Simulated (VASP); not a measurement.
# BaMn2Bi2 (I4/mmm) in VASP: single point with PBE

Aim: the single point of BaMn2Bi2 with PBE.

All numbers are computed with VASP 6.6.1; they aren't measurements. Logs are shortened: lines on timing, memory, paths and dates and some standing lists are left out, and cuts for length are marked.

## 1. The cell of the first run

The structure is tetragonal, space group I4/mmm (No. 139). Conventional cell: a = 4.605 Å, b = 4.605 Å, c = 13.725 Å, α = 90.00°, β = 90.00°, γ = 90.00°. Ba (site symmetry 4/mmm) has 10 Bi at 3.72 to 5.07 Å and 8 Mn at 4.13 Å and 4 Ba at 4.61 Å within 5.1 Å. Within 3.7 Å of Mn (site symmetry -4m2) lie 4 Bi at 2.83 Å and 4 Mn at 3.26 Å. Bi (site symmetry 4mm) has 4 Mn at 2.83 Å and 1 Bi at 3.59 Å and 4 Ba at 3.72 Å within 3.8 Å.

## 2. Single point, PBE, collinear spin, ferromagnetic start

File INCAR:

```
PREC     = Accurate       # precision mode
ENCUT    = 520            # plane-wave cutoff, eV
EDIFF    = 1E-6           # SCF threshold, eV
ISMEAR   = 0              # smearing method
SIGMA    = 0.05           # smearing width, eV
LREAL    = F              # projectors in reciprocal space
LASPH    = T              # aspherical terms in the spheres
NELM     = 150            # most SCF steps
ALGO     = Normal         # electronic algorithm
ISIF     = 2              # what is computed and relaxed
LWAVE    = F              # write WAVECAR
LCHARG   = F              # write CHGCAR
ISPIN    = 2              # spin polarisation
MAGMOM   = 0 3.5 3.5 0 0  # initial moments
LORBIT   = 11             # projections on sites
LMAXMIX  = 4              # l up to which the mixer works
GGA      = PE             # functional
NBANDS   = 45             # bands
```

File KPOINTS:

```
Automatic mesh
0
Gamma
  6 6 6
```

File POSCAR:

```
BaMn2Bi2
1.0
   -2.3026406785      2.3026406785      6.8625673367
    2.3026406785     -2.3026406785      6.8625673367
    2.3026406785      2.3026406785     -6.8625673367
Ba Mn Bi
1 2 2
Direct
    0.0000000000      0.0000000000      0.0000000000
    0.2500000000      0.7500000000      0.5000000000
    0.7500000000      0.2500000000      0.5000000000
    0.3693320063      0.3693320063      0.0000000000
    0.6306679937      0.6306679937      0.0000000000
```

Potentials or basis: VASP PAW PBE potentials, release 64 (Ba_sv, Mn_pv, Bi_d).

Started as:

```
> cat potpaw_PBE.64/Ba_sv/POTCAR potpaw_PBE.64/Mn_pv/POTCAR potpaw_PBE.64/Bi_d/POTCAR > POTCAR
> mpirun -np 1 vasp_std > vasp.out
```

OUTCAR:

```text
PREC = Accurate
   ENCUT = 520
   EDIFF = 1E-6
   ISMEAR = 0
   LREAL = F
   LASPH = T
   NELM = 150
   ISIF = 2
   ISPIN = 2
   LORBIT = 11
   GGA = PE

 ion  position               nearest neighbor table
   1  0.000  0.000  0.000-   5 3.72   5 3.72   4 3.72   5 3.72   4 3.72   4 3.72   5 3.72   4 3.72

   2  0.250  0.750  0.500-   4 2.83   5 2.83   4 2.83   5 2.83
   3  0.750  0.250  0.500-   4 2.83   5 2.83   4 2.83   5 2.83
   4  0.369  0.369  0.000-   2 2.83   3 2.83   2 2.83   3 2.83   5 3.59   1 3.72   1 3.72   1 3.72
                             1 3.72
   5  0.631  0.631  0.000-   2 2.83   3 2.83   2 2.83   3 2.83   4 3.59   1 3.72   1 3.72   1 3.72
                             1 3.72

  LATTYP: Found a body centered tetragonal cell.
 ALAT       =     4.6052813570
 C/A-ratio  =     2.9803031801

  Lattice vectors:

 A1 = (  -2.3026406785,   2.3026406785,   6.8625673367)
 A2 = (   2.3026406785,  -2.3026406785,   6.8625673367)
 A3 = (   2.3026406785,   2.3026406785,  -6.8625673367)

Analysis of symmetry for initial positions (statically):
=====================================================================
 Subroutine PRICEL returns:
 Original cell was already a primitive cell.

 Routine SETGRP: Setting up the symmetry group for a
 body centered tetragonal supercell.

 Subroutine GETGRP returns: Found 16 space group operations
 (whereof 16 operations were pure point group operations)
 out of a pool of 16 trial point group operations.

The static configuration has the point symmetry D_4h.

Analysis of symmetry for dynamics (positions and initial velocities):
=====================================================================
 Subroutine PRICEL returns:
 Original cell was already a primitive cell.

 Routine SETGRP: Setting up the symmetry group for a
 body centered tetragonal supercell.

 Subroutine GETGRP returns: Found 16 space group operations
 (whereof 16 operations were pure point group operations)
 out of a pool of 16 trial point group operations.

The dynamic configuration has the point symmetry D_4h.

Analysis of structural, dynamic, and magnetic symmetry:
=====================================================================
 Subroutine PRICEL returns:
 Original cell was already a primitive cell.

 Routine SETGRP: Setting up the symmetry group for a
 body centered tetragonal supercell.

 Subroutine GETGRP returns: Found 16 space group operations
 (whereof 16 operations were pure point group operations)
 out of a pool of 16 trial point group operations.

The overall configuration has the point symmetry D_4h.

 Subroutine INISYM returns: Found 16 space group operations
 (whereof 16 operations are pure point group operations),
[... 136 lines left out ...]
  volume of cell :      145.55
 maximum number of plane-waves:      3942
   NGX = 29   NGY = 29   NGZ = 29

 number of electron      65.9999993 magnetization       8.2146307

 Free energy of the ion-electron system (eV)
  ---------------------------------------------------
  ext. energy  EPLUGINS =         0.00000000
  ---------------------------------------------------
  free energy    TOTEN  =       -28.22519783 eV

  energy without entropy =      -28.21793355  energy(sigma->0) =      -28.22156569

 E-fermi :   5.6602     XC(G=0):  -9.7459

 val. band max:        5.6591319352   @ k =  -0.3333   0.3333   0.3333
 cond. band min:       5.6635326122   @ k =  -0.3333   0.5000   0.1667
 fundamental gap:      0.0044006770
 Fermi energy:         5.6602090059

 spin component 1

 k-point     1 :       0.0000    0.0000    0.0000
  band No.  band energies     occupation
      1     -44.6309      1.00000
      2     -44.6275      1.00000
      3     -44.4011      1.00000
      4     -44.4011      1.00000
      5     -44.3831      1.00000
      6     -44.3831      1.00000
[... 1141 lines left out ...]
     44       9.2086      0.00000
     45       9.6120      0.00000

 [... further k-points ...]

 spin component 2

 k-point     1 :       0.0000    0.0000    0.0000
  band No.  band energies     occupation
      1     -40.4987      1.00000
      2     -40.4943      1.00000
      3     -40.4169      1.00000
      4     -40.4169      1.00000
      5     -40.3946      1.00000
      6     -40.3946      1.00000
[... 1141 lines left out ...]
     44       9.8714      0.00000
     45      10.1721      0.00000

 [... further k-points ...]

------------------------ aborting loop because EDIFF is reached ----------------------------------------

  FORCE on cell =-STRESS in cart. coord.  units (eV):
  Direction    XX          YY          ZZ          XY          YZ          ZX
  --------------------------------------------------------------------------------------
  -------------------------------------------------------------------------------------
  Total        0.1981195      0.1981195      0.1630723      0.0000000      0.0000000      0.0000000
  in kB        2.1809159      2.1809159      1.7951128      0.0000000      0.0000000      0.0000000
  external PRESSURE =       2.0523149 kB  Pullay stress =       0.0000000 kB

 VOLUME and BASIS-vectors are now :
 -----------------------------------------------------------------------------
  energy-cutoff  :      520.00
  volume of cell :      145.55
      direct lattice vectors                 reciprocal lattice vectors
    -2.302640678  2.302640678  6.862567337     0.000000000  0.217141999  0.072859030
     2.302640678 -2.302640678  6.862567337     0.217141999  0.000000000  0.072859030
     2.302640678  2.302640678 -6.862567337     0.217141999  0.217141999  0.000000000

 POSITION                                       TOTAL-FORCE (eV/Angst)
 -----------------------------------------------------------------------------------
      0.00000      0.00000      0.00000         0.000000      0.000000      0.000000
      2.30264     -0.00000      3.43128         0.000000      0.000000      0.000000
     -0.00000      2.30264      3.43128         0.000000      0.000000      0.000000
      0.00000      0.00000      5.06913        -0.000000     -0.000000     -0.042323
      0.00000      0.00000      8.65600        -0.000000     -0.000000      0.042323
 -----------------------------------------------------------------------------------
    total drift:                               -0.000000     -0.000000      0.000000

  FREE ENERGIE OF THE ION-ELECTRON SYSTEM (eV)
  ---------------------------------------------------
  free  energy   TOTEN  =       -28.2251978337 eV

  energy  without entropy=      -28.2179335525  energy(sigma->0) =      -28.22156569

 total charge

# of ion       s       p       d       tot
------------------------------------------
    1        2.009   5.589   0.304   7.903
    2        0.263   6.172   4.981  11.416
    3        0.263   6.172   4.981  11.416
    4        1.451   1.624   9.905  12.980
    5        1.451   1.624   9.905  12.980
--------------------------------------------------
tot          5.438  21.180  30.077  56.696

 magnetization (x)

# of ion       s       p       d       tot
------------------------------------------
    1        0.002   0.002   0.033   0.036
    2        0.042   0.032   3.771   3.845
    3        0.042   0.032   3.771   3.845
    4        0.009  -0.094   0.013  -0.072
    5        0.009  -0.094   0.013  -0.072
--------------------------------------------------
tot          0.105  -0.124   7.601   7.582
```

OSZICAR:

```text
N       E                     dE             d eps       ncg     rms          rms(c)
DAV:   1     0.799302379651E+03    0.79930E+03   -0.34724E+04  5416   0.167E+03
DAV:   2     0.557268548069E+02   -0.74358E+03   -0.71388E+03  5432   0.497E+02
DAV:   3    -0.258592224968E+02   -0.81586E+02   -0.78732E+02  6022   0.176E+02
DAV:   4    -0.300378956366E+02   -0.41787E+01   -0.41056E+01  7145   0.388E+01
DAV:   5    -0.302432395331E+02   -0.20534E+00   -0.20478E+00  7644   0.757E+00    0.143E+01
DAV:   6    -0.345417211874E+02   -0.42985E+01   -0.55114E+01  6091   0.386E+01    0.331E+01
DAV:   7    -0.279145749001E+02    0.66271E+01   -0.20325E+01  5917   0.304E+01    0.740E+00
DAV:   8    -0.282309714577E+02   -0.31640E+00   -0.13836E+00  6344   0.450E+00    0.427E+00
DAV:   9    -0.281830962535E+02    0.47875E-01   -0.62246E-01  6432   0.422E+00    0.221E+00
DAV:  10    -0.282143686745E+02   -0.31272E-01   -0.93775E-02  6219   0.140E+00    0.141E+00
DAV:  11    -0.282238901557E+02   -0.95215E-02   -0.18335E-02  6325   0.748E-01    0.484E-01
DAV:  12    -0.282250529620E+02   -0.11628E-02   -0.36919E-03  6814   0.272E-01    0.151E-01
DAV:  13    -0.282250920655E+02   -0.39104E-04   -0.69181E-04  6482   0.153E-01    0.804E-02
DAV:  14    -0.282251958067E+02   -0.10374E-03   -0.32086E-04  6471   0.972E-02    0.144E-02
DAV:  15    -0.282251981973E+02   -0.23906E-05   -0.19011E-05  6358   0.230E-02    0.691E-03
DAV:  16    -0.282251978337E+02    0.36359E-06   -0.28664E-06  5247   0.880E-03
   1 F= -.28225198E+02 E0= -.28221566E+02  d E =-.726428E-02  mag=     8.2155
```

stdout:

```text
POSCAR found type information on POSCAR BaMnBi
 POSCAR found :  3 types and       5 ions
 scaLAPACK will be used
 LDA part: xc-table for (Slater+PW92), standard interpolation
 POSCAR, INCAR and KPOINTS ok, starting setup
 FFT: planning ... GRIDC
 FFT: planning ... GRID_SOFT
 FFT: planning ... GRID
 WAVECAR not read
 entering main loop
```

Wall time 17 min (1 thread of Intel Xeon (Emerald Rapids), shared host); peak memory 0.75 GiB.

Results:

| Item | Value |
| --- | --- |
| Free energy | -28.2252 eV |
| Pressure | 0.2 GPa |
| Largest force | 0.042 eV/Å |
| Net moment | 8.21 μB per cell |
| Site moments | Ba +0.04; Mn +3.85; Bi -0.07 μB |
| Valence electrons inside the program's atomic spheres | Ba 7.90; Mn 11.42; Bi 12.98 |

Forces on the atoms (eV/Å):
```
Ba   0.000  0.000  0.000
Mn   0.000  0.000  0.000
Mn   0.000  0.000  0.000
Bi   0.000  0.000 -0.042
Bi   0.000  0.000  0.042
```

Caveat: spin-orbit coupling is left out, which moves the levels of the heavy elements.
